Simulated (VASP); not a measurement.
# Pt (I4/mmm) in VASP: single point with PBEsol

Aim: the single point of Pt with PBEsol.

Everything below comes from runs of VASP 6.6.1. Logs are shortened: lines on timing, memory, paths and dates and some standing lists are left out, and cuts for length are marked.

## (1) The cell of the first run

It takes space group I4/mmm (No. 139, tetragonal). Conventional cell: a = 3.121 Å, b = 3.121 Å, c = 23.125 Å, α = 90.00°, β = 90.00°, γ = 90.00°. Within 3.6 Å of Pt (site symmetry 4mm) lie 9 Pt at 2.70 to 3.12 Å. Within 3.6 Å of Pt (site symmetry 4mm) lie 14 Pt at 2.70 to 3.12 Å. Pt (site symmetry 4mm) has 13 Pt at 2.70 to 3.12 Å within 3.6 Å.

## (2) Single point, PBEsol (the part above a cut slid along it)

INCAR

```
PREC     = Accurate       # precision mode
ENCUT    = 520            # plane-wave cutoff, eV
EDIFF    = 1E-6           # SCF threshold, eV
ISMEAR   = 0              # smearing method
SIGMA    = 0.15           # smearing width, eV
LREAL    = F              # projectors in reciprocal space
LASPH    = T              # aspherical terms in the spheres
NELM     = 100            # most SCF steps
ALGO     = Fast           # electronic algorithm
ISIF     = 2              # what is computed and relaxed
LWAVE    = F              # write WAVECAR
LCHARG   = F              # write CHGCAR
GGA      = PS             # functional
ISYM     = 0            
NBANDS   = 39             # bands
KPAR     = 4
```

KPOINTS

```
Automatic mesh
0
Gamma
  14 14 5
```

POSCAR

```
Pt
1.0
   -3.1208845721      0.0000000000      0.0000000000
    0.0000000000     -3.1208845721      0.0000000000
   -1.5604422860     -1.5604422860     11.5626537164
Pt
6
Direct
    0.4662679036      0.4662679036      0.0674641927
   -0.3711205377     -0.3711205377      0.7422410754
    0.3313125271      0.3313125271      0.3373749458
   -0.1012097846     -0.1012097846      0.2024195693
    0.1963571506      0.1963571506      0.6072856989
   -0.2361651612     -0.2361651612      0.4723303223
```

Potentials or basis: VASP PAW PBE potentials, release 64 (Pt).

Started as:

```console
$ cat potpaw_PBE.64/Pt/POTCAR > POTCAR
$ mpirun -np 4 vasp_std > vasp.out
```

OUTCAR:

```text
PREC = Accurate
   ENCUT = 520
   EDIFF = 1E-6
   ISMEAR = 0
   LREAL = F
   LASPH = T
   NELM = 100
   ISIF = 2
   GGA = PS
   ISYM = 0

 ion  position               nearest neighbor table
   1  0.466  0.466  0.067-   4 2.70   4 2.70   4 2.70   4 2.70   3 3.12
   2  0.629  0.629  0.742-   5 2.70   5 2.70   5 2.70   5 2.70   6 3.12
   3  0.331  0.331  0.337-   6 2.70   4 2.70   4 2.70   4 2.70   6 2.70   6 2.70   4 2.70   6 2.70
                             1 3.12   5 3.12
   4  0.899  0.899  0.202-   3 2.70   3 2.70   3 2.70   3 2.70   1 2.70   1 2.70   1 2.70   1 2.70
                             6 3.12
   5  0.196  0.196  0.607-   2 2.70   2 2.70   2 2.70   2 2.70   6 2.70   6 2.70   6 2.70   6 2.70
                             3 3.12
   6  0.764  0.764  0.472-   3 2.70   3 2.70   3 2.70   3 2.70   5 2.70   5 2.70   5 2.70   5 2.70
                             4 3.12   2 3.12

IMPORTANT INFORMATION: All symmetrisations will be switched off!
NOSYMM: (Re-)initialisation of all symmetry stuff for point group C_1.

----------------------------------------------------------------------------------------

                                     Primitive cell

  volume of cell :     112.6193

  direct lattice vectors                    reciprocal lattice vectors
    -3.120884572  0.000000000  0.000000000    -0.320421976  0.000000000 -0.043242668
     0.000000000 -3.120884572  0.000000000     0.000000000 -0.320421976 -0.043242668
    -1.560442286 -1.560442286 11.562653716     0.000000000  0.000000000  0.086485337

  length of vectors
     3.120884572  3.120884572 11.771360211     0.323326724  0.323326724  0.086485337

  position of ions in fractional coordinates (direct lattice)
     0.466267904  0.466267904  0.067464193
     0.628879462  0.628879462  0.742241075
     0.331312527  0.331312527  0.337374946
     0.898790215  0.898790215  0.202419569
     0.196357151  0.196357151  0.607285699
     0.763834839  0.763834839  0.472330322

  ion indices of the primitive-cell ions
   primitive index   ion index
                 1           1
                 2           2
                 3           3
                 4           4
                 5           5
                 6           6

----------------------------------------------------------------------------------------

 KPOINTS: Automatic mesh

Automatic generation of k-mesh.
 Grid dimensions read from file:
 generate k-points for:   14   14    5

 Generating k-lattice:

[... 85 lines left out ...]
   EDIFFG = 0.1E-04   stopping-criterion for IOM
   NSW    =      0    number of steps for IOM
   IBRION =     -1    ionic relax: 0-MD 1-quasi-New 2-CG
   NFREE  =      0    steps in history (QN), initial steepest desc. (CG)
   ISIF   =      2    stress and relaxation
   ISYM   =      0    0-nonsym 1-usesym 2-fastsym
   POTIM  = 0.5000    time-step for ionic-motion
   TEBEG  =    0.0;   TEEND  =   0.0 temperature during run
   PSTRESS=    0.0 pullay stress
   NELECT =      60.0000    total number of electrons
   NUPDOWN=      -1.0000    fix difference up-down
   EMIN   =  10.00;   EMAX   =-10.00  energy-range for DOS
   EFERMI =   0.00;   METHOD = LEGACY
   ISMEAR =     0;   SIGMA  =   0.15  broadening in eV -4-tet -1-fermi 0-gaus
   EFERMI_NEDOS =   21; number of points for ismear=-14 and -15
   IALGO  =     68    algorithm
   IMIX   =      4    mixing-type and parameters
     AMIX     =   0.40;   BMIX     =  1.00
     AMIX_MAG =   1.60;   BMIX_MAG =  1.00
  volume/ion in A,a.u.               =      18.77       126.67
  Fermi-wavevector in a.u.,A,eV,Ry     =   1.327153  2.507955 23.964413  1.761335
  Thomas-Fermi vector in A             =   2.456486
   LORBIT       =      0    0 simple, 1 ext, 2 COOP (PROOUT), +10 PAW based schemes
   GGA     = PS    functional components
   LHFCALC =     F    Hartree Fock is set to
   AEXX    =    0.0000 exact exchange contribution
   IVDW    =     0    specifies the selected vdW correction
   LEPSILON=     F    determine dielectric tensor
   LRPA    =     F    only Hartree local field effects (RPA)
 non-spin polarized calculation
 RMM-DIIS sequential band-by-band and
 Gauss-broadening in eV      SIGMA  =   0.15
  energy-cutoff  :      520.00
  volume of cell :      112.62
 maximum number of plane-waves:      3072
   NGX = 11   NGY = 11   NGZ = 43

 number of electron      60.0000005 magnetization

 Free energy of the ion-electron system (eV)
  ---------------------------------------------------
  ext. energy  EPLUGINS =         0.00000000
  ---------------------------------------------------
  free energy    TOTEN  =       -38.52847833 eV

  energy without entropy =      -38.44389644  energy(sigma->0) =      -38.48618738

 E-fermi :   7.5616     XC(G=0): -12.0253

 val. band max:        7.5590307951   @ k =   0.0714   0.3571  -0.0000
 cond. band min:       7.5617184783   @ k =   0.1429   0.1429   0.4000
 fundamental gap:      0.0026876832
 Fermi energy:         7.5616226390

 k-point     1 :       0.0000    0.0000    0.0000
  band No.  band energies     occupation
      1      -1.9184      2.00000
      2      -0.4615      2.00000
      3       1.1754      2.00000
      4       1.3184      2.00000
      5       1.4090      2.00000
      6       2.0737      2.00000
[... 997 lines left out ...]
     38      15.1292      0.00000
     39      16.1197      0.00000

 [... further k-points ...]

------------------------ aborting loop because EDIFF is reached ----------------------------------------

  FORCE on cell =-STRESS in cart. coord.  units (eV):
  Direction    XX          YY          ZZ          XY          YZ          ZX
  --------------------------------------------------------------------------------------
  -------------------------------------------------------------------------------------
  Total       -6.8455198     -6.8455194     -4.6293309      0.0004178      0.0007657      0.0007642
  in kB      -97.3876941    -97.3876885    -65.8591124      0.0059437      0.0108928      0.0108716
  external PRESSURE =     -86.8781650 kB  Pullay stress =       0.0000000 kB

 VOLUME and BASIS-vectors are now :
 -----------------------------------------------------------------------------
  energy-cutoff  :      520.00
  volume of cell :      112.62
      direct lattice vectors                 reciprocal lattice vectors
    -3.120884572  0.000000000  0.000000000    -0.320421976  0.000000000 -0.043242668
     0.000000000 -3.120884572  0.000000000     0.000000000 -0.320421976 -0.043242668
    -1.560442286 -1.560442286 11.562653716     0.000000000  0.000000000  0.086485337

 POSITION                                       TOTAL-FORCE (eV/Angst)
 -----------------------------------------------------------------------------------
     -1.56044     -1.56044      0.78007        -0.000172     -0.000173     -0.008246
     -3.12088     -3.12088      8.58228         0.000135      0.000136      0.008279
     -1.56044     -1.56044      3.90095         0.000066      0.000066     -0.246402
     -3.12088     -3.12088      2.34051        -0.000172     -0.000172     -0.404029
     -1.56044     -1.56044      7.02183         0.000135      0.000135      0.403927
     -3.12088     -3.12088      5.46139         0.000009      0.000008      0.246471
 -----------------------------------------------------------------------------------
    total drift:                                0.000006      0.000006      0.000006

  FREE ENERGIE OF THE ION-ELECTRON SYSTEM (eV)
  ---------------------------------------------------
  free  energy   TOTEN  =       -38.5284783303 eV

  energy  without entropy=      -38.4438964378  energy(sigma->0) =      -38.48618738
```

OSZICAR:

```text
N       E                     dE             d eps       ncg     rms          rms(c)
DAV:   1     0.367740816121E+03    0.36774E+03   -0.30241E+04 38376   0.146E+03
DAV:   2    -0.276804388633E+02   -0.39542E+03   -0.37343E+03 42385   0.313E+02
DAV:   3    -0.408429869521E+02   -0.13163E+02   -0.12591E+02 43886   0.537E+01
DAV:   4    -0.410502183064E+02   -0.20723E+00   -0.20690E+00 43030   0.675E+00
DAV:   5    -0.410548812865E+02   -0.46630E-02   -0.46612E-02 44525   0.102E+00    0.269E+01
RMM:   6    -0.388499786248E+02    0.22049E+01   -0.50930E+00 38622   0.118E+01    0.148E+01
RMM:   7    -0.410290076059E+02   -0.21790E+01   -0.42477E+00 41374   0.838E+00    0.137E+01
RMM:   8    -0.387885113204E+02    0.22405E+01   -0.15783E+00 41274   0.568E+00    0.476E+00
RMM:   9    -0.385943206229E+02    0.19419E+00   -0.78494E-01 38999   0.375E+00    0.283E+00
RMM:  10    -0.385460958325E+02    0.48225E-01   -0.10450E-01 40607   0.158E+00    0.122E+00
RMM:  11    -0.385299606077E+02    0.16135E-01   -0.30485E-02 39549   0.793E-01    0.342E-01
RMM:  12    -0.385293707202E+02    0.58989E-03   -0.17895E-03 41993   0.199E-01    0.286E-01
RMM:  13    -0.385288027914E+02    0.56793E-03   -0.36996E-04 42106   0.785E-02    0.161E-01
RMM:  14    -0.385284756991E+02    0.32709E-03   -0.49068E-04 41492   0.925E-02    0.359E-02
RMM:  15    -0.385284836618E+02   -0.79627E-05   -0.55918E-05 41847   0.301E-02    0.233E-02
RMM:  16    -0.385284807003E+02    0.29615E-05   -0.15426E-05 40510   0.153E-02    0.161E-02
RMM:  17    -0.385284785047E+02    0.21956E-05   -0.64719E-06 35877   0.908E-03    0.485E-03
RMM:  18    -0.385284783303E+02    0.17443E-06   -0.15028E-06 24554   0.433E-03
   1 F= -.38528478E+02 E0= -.38486187E+02  d E =-.845819E-01
```

stdout:

```text
POSCAR found type information on POSCAR Pt
 POSCAR found :  1 types and       6 ions
 scaLAPACK will be used
 -----------------------------------------------------------------------------
|                                                                             |
|                                                                             |
[... 21 lines left out ...]
|     Results are often still useful ...                                      |
|                                                                             |
 -----------------------------------------------------------------------------

 POSCAR, INCAR and KPOINTS ok, starting setup
 FFT: planning ... GRIDC
 FFT: planning ... GRID_SOFT
 FFT: planning ... GRID
 WAVECAR not read
 entering main loop
```

Run time: 23 min. Hardware: 4 MPI ranks of Oxide Virtual Turin-like, shared host; peak memory 1.3 GiB.

What came out:

```yaml
Free_energy: -38.5285 eV
Pressure: -8.7 GPa
Largest_force: 0.404 eV/Å
Band_gap_on_the_k_mesh: zero (bands 30 and 31 overlap by 0.65 eV)
```

Forces in eV/Å, atoms in the order of the input:
```
Pt   0.000  0.000 -0.008
Pt   0.000  0.000  0.008
Pt   0.000  0.000 -0.246
Pt   0.000  0.000 -0.404
Pt   0.000  0.000  0.404
Pt   0.000  0.000  0.246
```

Levels at points of the mesh, in eV from the Fermi level:
| k point | band 26 | band 27 | band 28 | band 29 | band 30 | band 31 | band 32 | band 33 | band 34 | band 35 |
| --- | --- | --- | --- | --- | --- | --- | --- | --- | --- | --- |
| (0.00, 0.00, 0.00) | -0.87 | -0.67 | -0.67 | -0.52 | -0.06 | 0.19 | 0.19 | 0.41 | 0.52 | 1.11 |
| (0.50, 0.00, 0.00) | -0.98 | 0.07 | 0.10 | 0.17 | 0.19 | 0.60 | 0.64 | 0.69 | 0.84 | 0.85 |
| (0.00, 0.50, 0.00) | -0.98 | 0.07 | 0.10 | 0.17 | 0.19 | 0.60 | 0.64 | 0.69 | 0.84 | 0.85 |
| (0.50, 0.50, 0.00) | -0.42 | -0.14 | -0.09 | -0.09 | 0.11 | 1.43 | 1.76 | 4.14 | 4.49 | 4.52 |

Caveat: the cell differs from its parent crystal (the part above a cut slid along it); the cell stands under tension; the PAW data sets were made with another functional, which shifts forces and pressure a little; spin-orbit coupling is left out, which moves the levels of the heavy elements.
